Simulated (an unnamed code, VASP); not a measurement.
**Two plane-wave programs on AgI**

The input POSCAR:

```
AgI
1.0
    4.6203982369      0.0000000000      0.0000000000
   -2.3101991184      4.0013822488      0.0000000000
    0.0000000000      0.0000000000      7.5698027759
I Ag
2 2
Direct
    0.3333333333      0.6666666667      0.5000000000
    0.6666666667      0.3333333333      0.0000000000
    0.3333333333      0.6666666667      0.1300000000
    0.6666666667      0.3333333333      0.6300000000
```

INCAR.step1

```
PREC     = Accurate       # precision mode
ENCUT    = 550            # plane-wave cutoff, eV
ISMEAR   = -1             # smearing method
SIGMA    = 0.05           # smearing width, eV
LREAL    = F              # projectors in reciprocal space
LASPH    = T              # aspherical terms in the spheres
NELM     = 120            # most SCF steps
NBANDS   = 26             # bands
GGA      = PE             # functional
ALGO     = Normal         # electronic algorithm
EDIFF    = 1E-5           # SCF threshold, eV
LWAVE    = T              # write WAVECAR
LCHARG   = F              # write CHGCAR
GGA_COMPAT= F
```

Contents of INCAR.step2:

```
PREC     = Accurate       # precision mode
ENCUT    = 550            # plane-wave cutoff, eV
EDIFF    = 1E-6           # SCF threshold, eV
ISMEAR   = -1             # smearing method
SIGMA    = 0.05           # smearing width, eV
LREAL    = F              # projectors in reciprocal space
LASPH    = T              # aspherical terms in the spheres
NELM     = 120            # most SCF steps
ALGO     = Normal         # electronic algorithm
ISIF     = 2              # what is computed and relaxed
LWAVE    = F              # write WAVECAR
LCHARG   = T              # write CHGCAR
METAGGA  = R2SCAN         # meta-GGA
LMIXTAU  = T            
LELF     = T              # ELF
LVHAR    = T            
NBANDS   = 26             # bands
ISTART   = 1            
GGA_COMPAT= F
```

File KPOINTS:

```
Automatic mesh
0
Gamma
  7 7 4
```

File input.yaml:

```yaml
crystal:
  lattice:
    - [4.6203982369, 0.0, 0.0]
    - [-2.3101991184, 4.0013822488, 0.0]
    - [0.0, 0.0, 7.5698027759]
  atoms:
    - { symbol: I, position: [0.3333333333, 0.6666666667, 0.5] }
    - { symbol: I, position: [0.6666666667, 0.3333333333, 0.0] }
    - { symbol: Ag, position: [0.3333333333, 0.6666666667, 0.13] }
    - { symbol: Ag, position: [0.6666666667, 0.3333333333, 0.63] }
hamiltonian:
  xc: r2scan
  pseudopotentials: { kind: paw }
kpoints:
  mp_grid: { grid: [7, 7, 4] }
scf:
  occupations: { method: fermi_dirac, width: 0.05 }
output:
  forces: true
  stress: true
  eigenvalues: true
```

Alike in both runs: task single point; functional r2SCAN; k mesh 7 × 7 × 4; occupations fermi-dirac, width 0.05 eV; no spin polarisation.

|  | VASP | unnamed code |
| --- | --- | --- |
| version | VASP 6.6.1 | unnamed code |
| potentials or method | VASP PAW PBE potentials, release 64 (I, Ag) | unnamed-code PAW |
| plane-wave cutoff (eV) | 550 | 500 |
| valence electrons in the cell | 36 | 72 |

```csv
,VASP,unnamed code,unnamed code less VASP
gap on the k mesh at the Fermi level (eV),1.84,1.87,+0.032
least direct gap on the mesh (eV),1.84,1.87,+0.032
pressure (GPa),0.4,0.5,+0.11
"traceless stress, the component that is largest in VASP (GPa)",0.34,0.35,+0.009
rms of the force components (eV/Å),0.042,0.044,+0.0012
```

VASP's potentials were made for PBE, not for r2SCAN. Atom by atom the forces differ by 0.001 eV/Å (rms over components). The functional is the same, so the differences come from potentials, cutoffs and numerics. VASP's potentials hold 36 valence electrons a cell and the unnamed code's 72, so a difference there can come from the potentials and not from the codes.

Spin-orbit coupling is off throughout. Noted on the unnamed code's run: odd divisions of the mesh miss points on the zone boundary, where band edges often lie, so the gap on the mesh can be too wide.

Cost of the runs:

- unnamed code: 15 s of wall time on 2 threads of an Intel Xeon at 2.7 GHz, started by `dft run input.yaml --threads 2 --pin off --max-ram 5632MiB --backend cpu --events-out ev --progress --plain --runs-dir out`.

Each time is that of a single run on a shared host, so it is rough. A time includes anything else that the run computed. The unnamed code was a development build.
